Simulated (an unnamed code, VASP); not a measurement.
## One calculation of Mg3CdTe4, two programs

The input INCAR:

```
SYSTEM = Mg3CdTe4
ALGO = Normal
EDIFF = 1E-6
EDIFFG = -0.04
ENCUT = 600
GGA = PE
IBRION = 2
ISIF = 3
ISMEAR = 0
LASPH = .TRUE.
LCHARG = .FALSE.
LREAL = .FALSE.
LWAVE = .FALSE.
NELM = 100
NSW = 90
PREC = Accurate
SIGMA = 0.1
```

Contents of KPOINTS:

```
k-points
0
G
  4 4 2
  0 0 0
```

Contents of POSCAR:

```
Mg3CdTe4
1.0
    4.2246341600      0.0000000000      0.0000000000
    0.0000000000      4.2246341600      0.0000000000
    0.0000000000      0.0000000000     11.9490698400
Mg Cd Te
3 1 4
Direct
    0.0000000000      0.0000000000      0.0000000000
    0.5000000000      0.5000000000      0.2500000000
    0.5000000000      0.5000000000      0.7500000000
    0.0000000000      0.0000000000      0.5000000000
    0.5000000000      0.0000000000      0.3750000000
    0.0000000000      0.5000000000      0.6250000000
    0.5000000000      0.0000000000      0.8750000000
    0.0000000000      0.5000000000      0.1250000000
```

Input for the unnamed code:

```yaml
crystal:
  lattice:
    - [4.22463416, 0.0, 0.0]
    - [0.0, 4.22463416, 0.0]
    - [0.0, 0.0, 11.94906984]
  atoms:
    - { symbol: Mg, position: [0.0, 0.0, 0.0] }
    - { symbol: Mg, position: [0.5, 0.5, 0.25] }
    - { symbol: Mg, position: [0.5, 0.5, 0.75] }
    - { symbol: Cd, position: [0.0, 0.0, 0.5] }
    - { symbol: Te, position: [0.5, 0.0, 0.375] }
    - { symbol: Te, position: [0.0, 0.5, 0.625] }
    - { symbol: Te, position: [0.5, 0.0, 0.875] }
    - { symbol: Te, position: [0.0, 0.5, 0.125] }
basis:
  ecutwfc: 420
kpoints:
  mp_grid: { grid: [4, 4, 2] }
hamiltonian:
  xc: pbe
scf:
  occupations: { method: gaussian, width: 0.1 }
  lower_state_search: "off"
output:
  forces: true
  stress: true
  eigenvalues: true
relax:
  adjacent_minimum: "off"
  f_tol: 0.04
  max_steps: 70
  cell: { stress_tol: 0.4 }
```

Alike in both runs: task relaxation of cell and atoms; functional PBE; k mesh 4 × 4 × 2; occupations gaussian, width 0.1 eV; no spin polarisation.

```csv
,VASP,unnamed code
version,VASP 6.6.1,unnamed code
potentials or method,"VASP PAW PBE potentials, release 64 (Mg, Cd, Te), cutoff 600 eV","scalar-relativistic, plane waves, PAW"
valence electrons in the cell,42,114
```

```tsv
	VASP	unnamed code	unnamed code less VASP
gap on the k mesh at the Fermi level, each at its own relaxed structure (eV)	1.77	1.81	+0.040
relaxed volume (Å³/atom)	34.93	34.61	-0.327
relaxed length of the cell vector where the two differ most in proportion (Å)	4.646	4.625	-0.0204
```

VASP's potentials hold 42 valence electrons a cell and the unnamed code's 114, so a difference there can come from the potentials and not from the codes.

Spin-orbit coupling is off throughout. Noted on VASP's run: the volume moved by over 15 %.

Cost of the runs:

|  | unnamed code | VASP |
| --- | --- | --- |
| wall time | 138 s | not given |
| run on | 1 thread | 1 core |
| processor | Intel Xeon at 2.5 GHz (Skylake/Cascade Lake) | Intel Xeon 8259CL |
| launch command | `dft run input.yaml --threads 1 --pin off --max-ram 2560MiB --backend cpu --events-out ev --progress --plain --runs-dir out` | `mpirun -np 1 vasp_std > vasp.out` |

Each time is that of a single run on a shared host, so it is rough. The unnamed code's time covers its whole relaxation, of 5 steps. The unnamed code was a development build. These times show the scale of the cost.
